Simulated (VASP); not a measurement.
# Li2Rh (P-3m1) in VASP: a series of runs

Li2Rh is run at these levels: PBE; tasks: relaxation of cell and atoms, single point.

All numbers are computed with VASP 6.6.1; they aren't measurements. Logs are shortened: lines on timing, memory, paths and dates and some standing lists are left out, and cuts for length are marked.

### 1 The cell of the first run

The structure is trigonal, space group P-3m1 (No. 164). Conventional cell: a = 3.023 Å, b = 3.023 Å, c = 7.059 Å, α = 90.00°, β = 90.00°, γ = 120.00°. Within 3.8 Å of Li (site symmetry 3m) lie 3 Rh at 2.90 Å and 9 Li at 3.00 to 3.02 Å. Within 3.8 Å of Rh (site symmetry -3m) lie 6 Li at 2.90 Å and 6 Rh at 3.02 Å.

The cell was generated, and may not be a known phase.

### 2 Relaxation of cell and atoms, PBE

INCAR

```
PREC     = Accurate       # precision mode
ENCUT    = 600            # plane-wave cutoff, eV
EDIFF    = 1E-6           # SCF threshold, eV
ISMEAR   = 0              # smearing method
SIGMA    = 0.1            # smearing width, eV
LREAL    = F              # projectors in reciprocal space
LASPH    = T              # aspherical terms in the spheres
NELM     = 60             # most SCF steps
ALGO     = Fast           # electronic algorithm
ISIF     = 3              # what is computed and relaxed
LWAVE    = F              # write WAVECAR
LCHARG   = F              # write CHGCAR
GGA      = PE             # functional
IBRION   = 2              # ionic algorithm
NSW      = 90             # ionic steps
EDIFFG   = -0.04          # ionic threshold
```

KPOINTS

```
Automatic mesh
0
Gamma
  6 6 4
```

POSCAR

```
Li2Rh
1.0
    3.0229682600      0.0000000000      0.0000000000
   -1.5114841300      2.6179673100      0.0000000000
    0.0000000000      0.0000000000      7.0585508800
Li Rh
2 1
Direct
    0.3333333300      0.6666666700      0.3273771700
    0.6666666700      0.3333333300      0.6726228300
    0.0000000000      0.0000000000      0.0000000000
```

Potentials or basis: VASP PAW PBE potentials, release 64 (Li_sv, Rh_pv).

Run with:

```console
$ cat potpaw_PBE.64/Li_sv/POTCAR potpaw_PBE.64/Rh_pv/POTCAR > POTCAR
$ mpirun -np 1 vasp_std > vasp.out
```

OUTCAR:

```text
PREC = Accurate
   ENCUT = 600
   EDIFF = 1E-6
   ISMEAR = 0
   LREAL = F
   LASPH = T
   NELM = 60
   ISIF = 3
   GGA = PE
   IBRION = 2
   NSW = 90
   EDIFFG = -0.04

 ion  position               nearest neighbor table
   1  0.333  0.667  0.327-   3 2.90   3 2.90   3 2.90
   2  0.667  0.333  0.673-   3 2.90   3 2.90   3 2.90
   3  0.000  0.000  0.000-   1 2.90   2 2.90   2 2.90   1 2.90   2 2.90   1 2.90

  LATTYP: Found a hexagonal cell.
 ALAT       =     3.0229682600
 C/A-ratio  =     2.3349735336

  Lattice vectors:

 A1 = (   3.0229682600,   0.0000000000,   0.0000000000)
 A2 = (  -1.5114841300,   2.6179673100,   0.0000000000)
 A3 = (   0.0000000000,   0.0000000000,   7.0585508800)

Analysis of symmetry for initial positions (statically):
=====================================================================
 Subroutine PRICEL returns:
 Original cell was already a primitive cell.

 Routine SETGRP: Setting up the symmetry group for a
 hexagonal supercell.

 Subroutine GETGRP returns: Found 12 space group operations
 (whereof 12 operations were pure point group operations)
 out of a pool of 24 trial point group operations.

The static configuration has the point symmetry D_3d.

Analysis of symmetry for dynamics (positions and initial velocities):
=====================================================================
 Subroutine PRICEL returns:
 Original cell was already a primitive cell.

 Routine SETGRP: Setting up the symmetry group for a
 hexagonal supercell.

 Subroutine GETGRP returns: Found 12 space group operations
 (whereof 12 operations were pure point group operations)
 out of a pool of 24 trial point group operations.

The dynamic configuration has the point symmetry D_3d.

 Subroutine INISYM returns: Found 12 space group operations
 (whereof 12 operations are pure point group operations),
 and found     1 'primitive' translations

----------------------------------------------------------------------------------------

                                     Primitive cell

  volume of cell :      55.8616

  direct lattice vectors                    reciprocal lattice vectors
     3.022968260  0.000000000  0.000000000     0.330800695  0.190987870  0.000000000
    -1.511484130  2.617967310  0.000000000     0.000000000  0.381975740  0.000000000
     0.000000000  0.000000000  7.058550880     0.000000000  0.000000000  0.141672139

  length of vectors
     3.022968260  3.022968262  7.058550880     0.381975740  0.381975740  0.141672139

  position of ions in fractional coordinates (direct lattice)
     0.333333330  0.666666670  0.327377170
     0.666666670  0.333333330  0.672622830
     0.000000000  0.000000000  0.000000000

  ion indices of the primitive-cell ions
   primitive index   ion index
                 1           1
                 2           2
                 3           3

----------------------------------------------------------------------------------------

 KPOINTS: Automatic mesh

Automatic generation of k-mesh.
 Grid dimensions read from file:
 generate k-points for:    6    6    4

 Generating k-lattice:

  Cartesian coordinates                     Fractional coordinates (reciprocal lattice)
     0.055133449  0.031831312  0.000000000     0.166666667  0.000000000  0.000000000
     0.000000000  0.063662623  0.000000000     0.000000000  0.166666667  0.000000000
     0.000000000  0.000000000  0.035418035     0.000000000  0.000000000  0.250000000

  Length of vectors
     0.063662623  0.063662623  0.035418035

  Shift w.r.t. Gamma in fractional coordinates (k-lattice)
     0.000000000  0.000000000  0.000000000

 Subroutine IBZKPT returns following result:
 ===========================================

 Found     24 irreducible k-points:

 Following reciprocal coordinates:
            Coordinates               Weight
  0.000000  0.000000  0.000000      1.000000
  0.166667  0.000000  0.000000      6.000000
  0.333333  0.000000  0.000000      6.000000
  0.500000  0.000000  0.000000      3.000000
  0.166667  0.166667  0.000000      6.000000
  0.333333  0.166667  0.000000     12.000000
[... 16 lines left out ...]
  0.333333  0.166667  0.500000     12.000000
  0.333333  0.333333  0.500000      2.000000
   k-points           NKPTS =     24   k-points in BZ     NKDIM =     24   number of bands    NBANDS=     14
   number of dos      NEDOS =    301   number of ions     NIONS =      3
   total plane-waves  NPLWV =  32256
   dimension x,y,z NGX =    24 NGY =   24 NGZ =   56
   dimension x,y,z NGXF=    48 NGYF=   48 NGZF=  112
   ions per type =               2   1
   NGX,Y,Z   is equivalent  to a cutoff of  13.20, 13.20, 13.19 a.u.
   NGXF,Y,Z  is equivalent  to a cutoff of  26.40, 26.40, 26.38 a.u.
 SYSTEM =  unknown system
   PREC   = accura    normal or accurate (medium, high low for compatibility)
   ISTART =      0    job   : 0-new  1-cont  2-samecut
   ICHARG =      2    charge: 1-file 2-atom 10-const
   ISPIN  =      1    spin polarized calculation?
   LNONCOLLINEAR =      F non collinear calculations
   LSORBIT =      F    spin-orbit coupling
   LASPH  =      T    aspherical Exc in radial PAW
   ENCUT  =  600.0 eV  44.10 Ry    6.64 a.u.   6.04  6.04 14.10*2*pi/ulx,y,z
   NELM   =     60;   NELMIN=  2; NELMDL= -5     # of ELM steps
   EDIFF  = 0.1E-05   stopping-criterion for ELM
   LREAL  =      F    real-space projection
   EDIFFG = -.4E-01   stopping-criterion for IOM
   NSW    =     90    number of steps for IOM
   IBRION =      2    ionic relax: 0-MD 1-quasi-New 2-CG
   NFREE  =      1    steps in history (QN), initial steepest desc. (CG)
   ISIF   =      3    stress and relaxation
   ISYM   =      2    0-nonsym 1-usesym 2-fastsym
   POTIM  = 0.5000    time-step for ionic-motion
   TEBEG  =    0.0;   TEEND  =   0.0 temperature during run
   PSTRESS=    0.0 pullay stress
   NELECT =      21.0000    total number of electrons
   NUPDOWN=      -1.0000    fix difference up-down
   EMIN   =  10.00;   EMAX   =-10.00  energy-range for DOS
   EFERMI =   0.00;   METHOD = LEGACY
   ISMEAR =     0;   SIGMA  =   0.10  broadening in eV -4-tet -1-fermi 0-gaus
   EFERMI_NEDOS =   21; number of points for ismear=-14 and -15
   IALGO  =     68    algorithm
   IMIX   =      4    mixing-type and parameters
     AMIX     =   0.40;   BMIX     =  1.00
     AMIX_MAG =   1.60;   BMIX_MAG =  1.00
  volume/ion in A,a.u.               =      18.62       125.66
  Fermi-wavevector in a.u.,A,eV,Ry     =   1.181527  2.232761 18.993800  1.396005
  Thomas-Fermi vector in A             =   2.317798
   LORBIT       =      0    0 simple, 1 ext, 2 COOP (PROOUT), +10 PAW based schemes
   GGA     = PE    functional components
   LHFCALC =     F    Hartree Fock is set to
   AEXX    =    0.0000 exact exchange contribution
   IVDW    =     0    specifies the selected vdW correction
   LEPSILON=     F    determine dielectric tensor
   LRPA    =     F    only Hartree local field effects (RPA)
 conjugate gradient relaxation of ions
 non-spin polarized calculation
 RMM-DIIS sequential band-by-band and
 Gauss-broadening in eV      SIGMA  =   0.10
  energy-cutoff  :      600.00
  volume of cell :       55.86
 maximum number of plane-waves:      1890
   NGX = 13   NGY = 13   NGZ = 29

--------------------------------------- Ionic step        1  -------------------------------------------

 number of electron      20.9999993 magnetization

 Free energy of the ion-electron system (eV)
  ---------------------------------------------------
  ext. energy  EPLUGINS =         0.00000000
  ---------------------------------------------------
  free energy    TOTEN  =       -10.67730614 eV

  energy without entropy =      -10.65425978  energy(sigma->0) =      -10.66578296

 E-fermi :   2.6266     XC(G=0):  -8.8580

 val. band max:        2.6179342746   @ k =   0.3333   0.0000   0.2500
 cond. band min:       2.6789871883   @ k =   0.0000   0.0000   0.5000
 fundamental gap:      0.0610529137
 Fermi energy:         2.6265503020

 k-point     1 :       0.0000    0.0000    0.0000
  band No.  band energies     occupation
      1     -43.4322      2.00000
      2     -43.4215      2.00000
      3     -42.7960      2.00000
      4     -42.7960      2.00000
      5     -42.4477      2.00000
      6      -1.7300      2.00000
      7      -0.0530      2.00000
      8       1.3360      2.00000
      9       1.3360      2.00000
     10       1.7366      2.00000
     11       1.9894      2.00000
     12       2.6792      0.45641
     13       2.6792      0.45641
     14       9.9822      0.00000
[... 493 lines left out ...]
  FREE ENERGIE OF THE ION-ELECTRON SYSTEM (eV)
  ---------------------------------------------------
  free  energy   TOTEN  =       -11.4151887497 eV

  energy  without entropy=      -11.4010485334  energy(sigma->0) =      -11.40811864

[... ionic steps 4 to 7 ...]

--------------------------------------- Ionic step        8  -------------------------------------------

 number of electron      21.0000005 magnetization

------------------------ aborting loop because EDIFF is reached ----------------------------------------

  FORCE on cell =-STRESS in cart. coord.  units (eV):
  Direction    XX          YY          ZZ          XY          YZ          ZX
  --------------------------------------------------------------------------------------
  -------------------------------------------------------------------------------------
  Total       -0.2725366     -0.2725366     -0.2222475      0.0000000     -0.0000000      0.0000000
  in kB       -9.8329974     -9.8329974     -8.0185897      0.0000000     -0.0000000      0.0000000
  external PRESSURE =      -9.2281948 kB  Pullay stress =       0.0000000 kB
[... 59 lines left out ...]
  energy  without entropy=      -11.4432330126  energy(sigma->0) =      -11.44997487

--------------------------------------- Ionic step       10  -------------------------------------------

 number of electron      21.0000001 magnetization

 Free energy of the ion-electron system (eV)
  ---------------------------------------------------
  ext. energy  EPLUGINS =         0.00000000
  ---------------------------------------------------
  free energy    TOTEN  =       -11.45763187 eV

  energy without entropy =      -11.44423520  energy(sigma->0) =      -11.45093353

 E-fermi :   4.3929     XC(G=0):  -9.7430

 val. band max:        4.3592388298   @ k =   0.1667   0.1667   0.0000
 cond. band min:       4.4266600269   @ k =   0.3333   0.0000   0.2500
 fundamental gap:      0.0674211971
 Fermi energy:         4.3929213694

 k-point     1 :       0.0000    0.0000    0.0000
  band No.  band energies     occupation
      1     -41.4297      2.00000
      2     -41.4297      2.00000
      3     -41.4008      2.00000
      4     -41.3495      2.00000
      5     -41.1261      2.00000
      6      -1.2718      2.00000
      7       0.8915      2.00000
      8       2.3034      2.00000
      9       2.3034      2.00000
     10       2.8684      2.00000
     11       3.3240      2.00000
     12       4.4793      0.22179
     13       4.4793      0.22179
     14      10.8536      0.00000
[... 419 lines left out ...]
  FREE ENERGIE OF THE ION-ELECTRON SYSTEM (eV)
  ---------------------------------------------------
  free  energy   TOTEN  =       -11.4576318670 eV

  energy  without entropy=      -11.4442351957  energy(sigma->0) =      -11.45093353

 reached required accuracy - stopping structural energy minimisation
```

Run time: 2.3 min. Hardware: 1 thread of Intel Xeon Platinum 8488C (Sapphire Rapids), shared host; peak memory 0.2 GiB.

Results:

* Free energy: -11.4576 eV
* Relaxed volume: 14.63 Å³/atom
* Relaxed cell: a = 2.719 Å, b = 2.719 Å, c = 6.857 Å, α = 90.00°, β = 90.00°, γ = 120.00°
* Space group after relaxing (to 0.1 Å): P-3m1 (No. 164)
* Energy gained by relaxing: 260.1 meV/atom
* Ionic steps: 10
* Pressure after relaxing: -0.1 GPa
* Largest force after relaxing: 0.020 eV/Å
* Band gap on the k mesh: zero (an odd number of electrons rules out a gap without spin polarisation)

Forces in eV/Å, atoms in the order of the input:
```
Li   0.000  0.000 -0.020
Li   0.000  0.000  0.020
Rh   0.000  0.000  0.000
```

Stress tensor (GPa, compression positive):
```
-0.10  0.00  0.00
 0.00 -0.10  0.00
 0.00  0.00  0.03
```

The path:
```
step  energy change (eV)  largest force (eV/Å)  pressure (GPa)  volume (Å³)
   1              0.0000                0.8839          -11.09        55.86
   2             -0.6488                0.5811           -5.35        46.06
   3             -0.7379                0.3607            0.12        42.45
   4             -0.7385                0.3311            0.93        42.06
   5             -0.7536                0.2592            1.01        42.36
   6             -0.7757                0.0748            0.78        43.25
   7             -0.7764                0.0494            0.84        43.41
   8             -0.7786                0.0643           -0.92        44.41
   9             -0.7794                0.0581           -0.36        44.05
  10             -0.7803                0.0204           -0.05        43.89
```

Final structure:
```
Li Rh
1.0
     2.71869    0.00000    0.00000
    -1.35935    2.35446    0.00000
     0.00000    0.00000    6.85732
Li Rh
2 1
Direct
  0.33333 0.66667 0.30378
  0.66667 0.33333 0.69622
  0.00000 0.00000 0.00000
```

Caveat: the k points lie up to 0.44 Å⁻¹ apart in the final cell, too coarse for converged energies and pressures of a metal; the cutoff is under 1.25 times the usual one of these potentials, so pressure, stress and relaxed cells hold a basis-set (Pulay) error; the volume moved by over 15 % at a fixed basis, so the end points are rough.

### 3 Relaxation of cell and atoms, PBE

This run uses another cell than the first one, of 14.78 Å³/atom.

INCAR

```
SYSTEM = Li2Rh
ALGO = Fast
EDIFF = 1E-7
EDIFFG = -0.04
ENCUT = 600
GGA = PE
IBRION = 2
ISIF = 3
ISMEAR = 0
LASPH = .TRUE.
LCHARG = .FALSE.
LREAL = .FALSE.
LWAVE = .FALSE.
NELM = 100
NSW = 90
PREC = Accurate
SIGMA = 0.1
```

KPOINTS

```
k-points
0
G
  9 9 4
  0 0 0
```

POSCAR

```
Li2Rh
1.0
    2.7279122113      0.0000000000      0.0000000000
   -1.3639561057      2.3624412743      0.0000000000
    0.0000000000      0.0000000000      6.8790497569
Li Rh
2 1
Direct
    0.3333333333      0.6666666667      0.3004791106
    0.6666666667      0.3333333333      0.6995208894
    0.0000000000      0.0000000000      0.0000000000
```

Potentials or basis: VASP PAW PBE potentials, release 64 (Li_sv, Rh_pv).

Run with:

```console
$ cat potpaw_PBE.64/Li_sv/POTCAR potpaw_PBE.64/Rh_pv/POTCAR > POTCAR
$ mpirun -np 1 vasp_std > vasp.out
```

Wall time 48 s (1 thread of Intel Xeon Platinum 8488C (Sapphire Rapids), shared host); peak memory 0.2 GiB.

It converged, with:

| Item | Value |
| --- | --- |
| Free energy | -11.4589 eV |
| Relaxed volume | 14.71 Å³/atom |
| Relaxed cell | a = 2.722 Å, b = 2.722 Å, c = 6.875 Å, α = 90.00°, β = 90.00°, γ = 120.00° |
| Space group after relaxing (to 0.1 Å) | P-3m1 (No. 164) |
| Energy gained by relaxing | 0.1 meV/atom |
| Ionic steps | 2 |
| Pressure after relaxing | 0.0 GPa |
| Band gap on the k mesh | zero (an odd number of electrons rules out a gap without spin polarisation) |

The path:
```
step  energy change (eV)  largest force (eV/Å)  pressure (GPa)  volume (Å³)
   1              0.0000                0.0167           -0.37        44.33
   2             -0.0003                0.0008            0.01        44.12
```

Final structure:
```
Li Rh
1.0
     2.72194    0.00000    0.00000
    -1.36097    2.35727    0.00000
     0.00000    0.00000    6.87542
Li Rh
2 1
Cartesian
  0.0000 1.5715 2.0651
  1.3610 0.7858 4.8103
  0.0000 0.0000 0.0000
```

Levels at points of the mesh, in eV from the Fermi level:
```csv
k point,band 7,band 8,band 9,band 10,band 11,band 12,band 13,band 14
"(0.00, 0.00, 0.00)",-3.51,-1.97,-1.97,-1.56,-1.08,0.11,0.11,6.25
"(0.00, 0.00, 0.50)",-3.09,-2.97,-1.97,-1.97,0.11,0.11,0.45,4.72
```

Caveat: the cutoff is under 1.25 times the usual one of these potentials, so pressure, stress and relaxed cells hold a basis-set (Pulay) error.

(Continued in part 2 of 2.)

The gap in the log of VASP goes by the Fermi energy; the results here count the filled bands.